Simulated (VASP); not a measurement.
# TaN (Fm-3m) in VASP: single point with PBE+D3(BJ)

Aim: the single point of TaN with PBE+D3(BJ).

Program: VASP 6.6.1. These are calculated values, not measurements. Logs are shortened: lines on timing, memory, paths and dates and some standing lists are left out, and cuts for length are marked.

## 1. The cell of the first run

The structure is cubic, space group Fm-3m (No. 225). The conventional cell has a = 4.384 Å, b = 4.384 Å, c = 4.384 Å, α = 90.00°, β = 90.00°, γ = 90.00°. Within 2.9 Å of Ta (site symmetry m-3m) lie 6 N at 2.19 Å. Within 2.9 Å of N (site symmetry m-3m) lie 6 Ta at 2.19 Å.

## 2. Single point, PBE+D3(BJ)

Contents of INCAR:

```
SYSTEM = TaN
PREC = Accurate
ENCUT = 600
EDIFF = 1E-6
ISMEAR = 0
SIGMA = 0.1
LREAL = .False.
LASPH = .True.
NELM = 120
ALGO = Normal
ISIF = 2
LWAVE = .False.
LCHARG = .False.
GGA = PE
IVDW = 12
NBANDS = 15
GGA_COMPAT = .False.
```

Contents of KPOINTS:

```
regular mesh
0
Gamma
  16 16 16
  0 0 0
```

Contents of POSCAR:

```
TaN
1.0
    0.0000000000      2.1921251054      2.1921251054
    2.1921251054      0.0000000000      2.1921251054
    2.1921251054      2.1921251054      0.0000000000
Ta N
1 1
Direct
    0.0000000000      0.0000000000      0.0000000000
    0.5000000000      0.5000000000      0.5000000000
```

Potentials or basis: VASP PAW PBE potentials, release 64 (Ta_pv, N).

Command:

```bash
> cat potpaw_PBE.64/Ta_pv/POTCAR potpaw_PBE.64/N/POTCAR > POTCAR
> mpirun -np 1 vasp_std > vasp.out
```

OUTCAR:

```text
SYSTEM = TaN
   PREC = Accurate
   ENCUT = 600
   EDIFF = 1E-6
   ISMEAR = 0
   LREAL = .False.
   LASPH = .True.
   NELM = 120
   ISIF = 2
   GGA = PE
   IVDW = 12
 IVDW          = 12

 ion  position               nearest neighbor table
   1  0.000  0.000  0.000-   2 2.19   2 2.19   2 2.19   2 2.19   2 2.19   2 2.19
   2  0.500  0.500  0.500-   1 2.19   1 2.19   1 2.19   1 2.19   1 2.19   1 2.19

  LATTYP: Found a face centered cubic cell.
 ALAT       =     4.3842502108

  Lattice vectors:

 A1 = (   0.0000000000,   2.1921251054,   2.1921251054)
 A2 = (   2.1921251054,   0.0000000000,   2.1921251054)
 A3 = (   2.1921251054,   2.1921251054,   0.0000000000)

Analysis of symmetry for initial positions (statically):
=====================================================================
 Subroutine PRICEL returns:
 Original cell was already a primitive cell.

 Routine SETGRP: Setting up the symmetry group for a
 face centered cubic supercell.

 Subroutine GETGRP returns: Found 48 space group operations
 (whereof 48 operations were pure point group operations)
 out of a pool of 48 trial point group operations.

The static configuration has the point symmetry O_h .

Analysis of symmetry for dynamics (positions and initial velocities):
=====================================================================
 Subroutine PRICEL returns:
 Original cell was already a primitive cell.

 Routine SETGRP: Setting up the symmetry group for a
 face centered cubic supercell.

 Subroutine GETGRP returns: Found 48 space group operations
 (whereof 48 operations were pure point group operations)
 out of a pool of 48 trial point group operations.

The dynamic configuration has the point symmetry O_h .

 Subroutine INISYM returns: Found 48 space group operations
 (whereof 48 operations are pure point group operations),
 and found     1 'primitive' translations

----------------------------------------------------------------------------------------

                                     Primitive cell

  volume of cell :      21.0681

  direct lattice vectors                    reciprocal lattice vectors
     0.000000000  2.192125105  2.192125105    -0.228089172  0.228089172  0.228089172
     2.192125105  0.000000000  2.192125105     0.228089172 -0.228089172  0.228089172
     2.192125105  2.192125105  0.000000000     0.228089172  0.228089172 -0.228089172

  length of vectors
     3.100133054  3.100133054  3.100133054     0.395062034  0.395062034  0.395062034

  position of ions in fractional coordinates (direct lattice)
     0.000000000  0.000000000  0.000000000
     0.500000000  0.500000000  0.500000000

  ion indices of the primitive-cell ions
   primitive index   ion index
                 1           1
                 2           2

----------------------------------------------------------------------------------------

 KPOINTS: regular mesh

Automatic generation of k-mesh.
 Grid dimensions read from file:
 generate k-points for:   16   16   16

 Generating k-lattice:

  Cartesian coordinates                     Fractional coordinates (reciprocal lattice)
    -0.014255573  0.014255573  0.014255573     0.062500000  0.000000000  0.000000000
     0.014255573 -0.014255573  0.014255573     0.000000000  0.062500000  0.000000000
     0.014255573  0.014255573 -0.014255573     0.000000000  0.000000000  0.062500000

  Length of vectors
     0.024691377  0.024691377  0.024691377

  Shift w.r.t. Gamma in fractional coordinates (k-lattice)
     0.000000000  0.000000000  0.000000000

 Subroutine IBZKPT returns following result:
 ===========================================

 Found    145 irreducible k-points:

 Following reciprocal coordinates:
            Coordinates               Weight
  0.000000  0.000000  0.000000      1.000000
  0.062500  0.000000  0.000000      8.000000
  0.125000  0.000000  0.000000      8.000000
  0.187500  0.000000  0.000000      8.000000
  0.250000  0.000000  0.000000      8.000000
  0.312500  0.000000  0.000000      8.000000
[... 16 lines left out ...]
 -0.125000  0.062500  0.000000     24.000000
 -0.062500  0.062500  0.000000     12.000000
 [... further k-points ...]
   k-points           NKPTS =    145   k-points in BZ     NKDIM =    145   number of bands    NBANDS=     15
   number of dos      NEDOS =    301   number of ions     NIONS =      2
   total plane-waves  NPLWV =  21952
   dimension x,y,z NGX =    28 NGY =   28 NGZ =   28
   dimension x,y,z NGXF=    56 NGYF=   56 NGZF=   56
   ions per type =               1   1
   NGX,Y,Z   is equivalent  to a cutoff of  15.02, 15.02, 15.02 a.u.
   NGXF,Y,Z  is equivalent  to a cutoff of  30.03, 30.03, 30.03 a.u.
 SYSTEM =  TaN
   PREC   = accura    normal or accurate (medium, high low for compatibility)
   ISTART =      0    job   : 0-new  1-cont  2-samecut
   ICHARG =      2    charge: 1-file 2-atom 10-const
   ISPIN  =      1    spin polarized calculation?
   LNONCOLLINEAR =      F non collinear calculations
   LSORBIT =      F    spin-orbit coupling
   LASPH  =      T    aspherical Exc in radial PAW
   ENCUT  =  600.0 eV  44.10 Ry    6.64 a.u.   6.19  6.19  6.19*2*pi/ulx,y,z
   NELM   =    120;   NELMIN=  2; NELMDL= -5     # of ELM steps
   EDIFF  = 0.1E-05   stopping-criterion for ELM
   LREAL  =      F    real-space projection
   EDIFFG = 0.1E-04   stopping-criterion for IOM
   NSW    =      0    number of steps for IOM
   IBRION =     -1    ionic relax: 0-MD 1-quasi-New 2-CG
   NFREE  =      0    steps in history (QN), initial steepest desc. (CG)
   ISIF   =      2    stress and relaxation
   ISYM   =      2    0-nonsym 1-usesym 2-fastsym
   POTIM  = 0.5000    time-step for ionic-motion
   TEBEG  =    0.0;   TEEND  =   0.0 temperature during run
   PSTRESS=    0.0 pullay stress
   NELECT =      16.0000    total number of electrons
   NUPDOWN=      -1.0000    fix difference up-down
   EMIN   =  10.00;   EMAX   =-10.00  energy-range for DOS
   EFERMI =   0.00;   METHOD = LEGACY
   ISMEAR =     0;   SIGMA  =   0.10  broadening in eV -4-tet -1-fermi 0-gaus
   EFERMI_NEDOS =   21; number of points for ismear=-14 and -15
   IALGO  =     38    algorithm
   IMIX   =      4    mixing-type and parameters
     AMIX     =   0.40;   BMIX     =  1.00
     AMIX_MAG =   1.60;   BMIX_MAG =  1.00
  volume/ion in A,a.u.               =      10.53        71.09
  Fermi-wavevector in a.u.,A,eV,Ry     =   1.493618  2.822528 30.353159  2.230894
  Thomas-Fermi vector in A             =   2.605995
   LORBIT       =      0    0 simple, 1 ext, 2 COOP (PROOUT), +10 PAW based schemes
   GGA     = PE    functional components
   LHFCALC =     F    Hartree Fock is set to
   AEXX    =    0.0000 exact exchange contribution
   IVDW    =    12    specifies the selected vdW correction
   LEPSILON=     F    determine dielectric tensor
   LRPA    =     F    only Hartree local field effects (RPA)
 non-spin polarized calculation
 Gauss-broadening in eV      SIGMA  =   0.10
  energy-cutoff  :      600.00
  volume of cell :       21.07
 maximum number of plane-waves:       725
 NGX is ok and might be reduce to    28

 number of electron      16.0000000 magnetization

 Free energy of the ion-electron system (eV)
  ---------------------------------------------------
  ext. energy  EPLUGINS =         0.00000000
  ---------------------------------------------------
  free energy    TOTEN  =       -21.81431348 eV

  energy without entropy =      -21.80866219  energy(sigma->0) =      -21.81148784

 E-fermi :   9.6457     XC(G=0): -13.4890

 val. band max:        9.6328618444   @ k =  -0.2500   0.3750   0.1250
 cond. band min:       9.6489468570   @ k =  -0.3125   0.3125   0.1250
 fundamental gap:      0.0160850126
 Fermi energy:         9.6457324307

 k-point     1 :       0.0000    0.0000    0.0000
  band No.  band energies     occupation
      1     -26.1064      2.00000
      2     -26.1064      2.00000
      3     -26.1064      2.00000
      4      -9.2898      2.00000
      5       5.7975      2.00000
      6       5.7975      2.00000
      7       5.7975      2.00000
      8       7.5208      2.00000
      9       7.5208      2.00000
     10       7.5208      2.00000
     11       9.7188      0.30129
     12       9.7188      0.30128
     13      11.2504      0.00000
     14      19.0614      0.00000
     15      22.0380      0.00000

 k-point     2 :       0.0625    0.0000    0.0000
  band No.  band energies     occupation
      1     -26.1428      2.00000
      2     -26.1096      2.00000
      3     -26.1096      2.00000
      4      -9.1930      2.00000
      5       5.2835      2.00000
      6       5.4533      2.00000
      7       5.4533      2.00000
      8       7.6804      2.00000
      9       7.6804      2.00000
     10       7.7498      2.00000
     11      10.1154      0.00000
     12      10.1154      0.00000
     13      11.5417      0.00000
     14      19.3602      0.00000
     15      22.0380      0.00000

 k-point     3 :       0.1250    0.0000    0.0000
  band No.  band energies     occupation
      1     -26.2451      2.00000
      2     -26.1190      2.00000
      3     -26.1190      2.00000
      4      -8.9132      2.00000
      5       4.2404      2.00000
      6       4.7408      2.00000
      7       4.7408      2.00000
      8       8.0523      2.00000
      9       8.0523      2.00000
     10       8.0900      2.00000
     11      11.0798      0.00000
     12      11.0798      0.00000
     13      12.2851      0.00000
     14      20.1874      0.00000
     15      22.0377      0.00000
[... 343 lines left out ...]
 k-point    23 :      -0.1250    0.0625    0.0000
  band No.  band energies     occupation
      1     -26.3045      2.00000
      2     -26.1512      2.00000
      3     -26.1145      2.00000
      4      -8.7126      2.00000
      5       3.5839      2.00000
      6       4.1832      2.00000
      7       4.6628      2.00000
      8       7.9965      2.00000
      9       8.2142      2.00000
     10       8.8187      2.00000
     11      10.7510      0.00000
     12      12.1889      0.00000
     13      12.9554      0.00000
     14      20.7688      0.00000
     15      22.0374      0.00000

 k-point    24 :      -0.0625    0.0625    0.0000
  band No.  band energies     occupation
      1     -26.1931      2.00000
      2     -26.1292      2.00000
      3     -26.1085      2.00000
      4      -9.0371      2.00000
      5       4.5820      2.00000
      6       4.9007      2.00000
      7       5.2473      2.00000
      8       7.6973      2.00000
      9       7.9159      2.00000
     10       8.2321      2.00000
     11      10.1445      0.00000
     12      11.0120      0.00000
     13      12.0588      0.00000
     14      19.8347      0.00000
     15      22.0378      0.00000

 [... further k-points ...]

------------------------ aborting loop because EDIFF is reached ----------------------------------------

 Edisp (eV)   -0.95390

 E8    (eV) :    -0.4412

  FORCE on cell =-STRESS in cart. coord.  units (eV):
  Direction    XX          YY          ZZ          XY          YZ          ZX
  --------------------------------------------------------------------------------------
  -------------------------------------------------------------------------------------
  Total       0.13010     0.13010     0.13010     0.00000    -0.00000    -0.00000
  in kB       9.89375     9.89375     9.89375     0.00000    -0.00000    -0.00000
  external pressure =        9.89 kB  Pullay stress =        0.00 kB

 VOLUME and BASIS-vectors are now :
 -----------------------------------------------------------------------------
  energy-cutoff  :      600.00
  volume of cell :       21.07
      direct lattice vectors                 reciprocal lattice vectors
     0.000000000  2.192125105  2.192125105    -0.228089172  0.228089172  0.228089172
     2.192125105  0.000000000  2.192125105     0.228089172 -0.228089172  0.228089172
     2.192125105  2.192125105  0.000000000     0.228089172  0.228089172 -0.228089172

 POSITION                                       TOTAL-FORCE (eV/Angst)
 -----------------------------------------------------------------------------------
      0.00000      0.00000      0.00000         0.000000      0.000000      0.000000
      2.19213      2.19213      2.19213        -0.000000     -0.000000     -0.000000
 -----------------------------------------------------------------------------------
    total drift:                                0.000000      0.000000      0.000000

  FREE ENERGIE OF THE ION-ELECTRON SYSTEM (eV)
  ---------------------------------------------------
  free  energy   TOTEN  =       -22.7682151287 eV

  energy  without entropy=      -22.7625638479  energy(sigma->0) =      -22.76538949
```

It used 66 s of CPU time on 1 thread of Intel(R) Xeon(R) Processor (Emerald Rapids), on a shared host.

Results:

- Free energy: -22.7682 eV
- Pressure: 1.0 GPa
- Band gap on the k mesh: zero (bands 8 and 9 overlap by 4.06 eV)
- Dispersion energy per atom: -0.477 eV

Caveat: spin-orbit coupling is left out, which moves the levels of the heavy elements.
